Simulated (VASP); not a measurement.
A run of VASP 6.6.1 is set up as follows.

The input INCAR:

```
  PREC = Accurate
  ENCUT = 520
  EDIFF = 1E-6
  ISMEAR = -1
  SIGMA = 0.5
  LREAL = F
  LASPH = T
  NELM = 100
  ALGO = Normal
  ISIF = 2
  LWAVE = F
  LCHARG = F
  LDIPOL = T
  IDIPOL = 3
  DIPOL = 0.5 0.5 0.296
  GGA = PS
  NBANDS = 18
```

Contents of KPOINTS:

```
regular mesh
0
Gamma
  6 6 1
```

File POSCAR:

```
TePdSe
1.0
    3.8429870196      0.0000000000      0.0000000000
   -1.9214935098      3.3281243854      0.0000000000
    0.0000000000      0.0000000000     30.3684122128
Pd Se Te
1 1 1
Direct
    0.0000000000      0.0000000000      0.2978295464
    0.3333333333      0.6666666667      0.3402734781
    0.6666666667      0.3333333333      0.2509786902
```

Potentials or basis: VASP PAW PBE potentials, release 64 (Pd, Se, Te).

Run with:

```bash
$ cat potpaw_PBE.64/Pd/POTCAR potpaw_PBE.64/Se/POTCAR potpaw_PBE.64/Te/POTCAR > POTCAR
$ mpirun -np 1 vasp_std > vasp.out
```

(1) Predict the band gap on the k mesh.

(2) Predict the largest force.

## Answers

(1) 0.49 eV, indirect (least direct gap 1.05 eV).

(2) 0.426 eV/Å.

Caveat: the PAW data sets were made with another functional, which shifts forces and pressure a little; spin-orbit coupling is left out, which moves the levels of the heavy elements.

Run time: the PBEsol single point behind this (3 atoms in its input) took 2.5 min of wall time on one MPI rank of AMD EPYC 7R43 (Zen 3). The host was shared with other jobs.
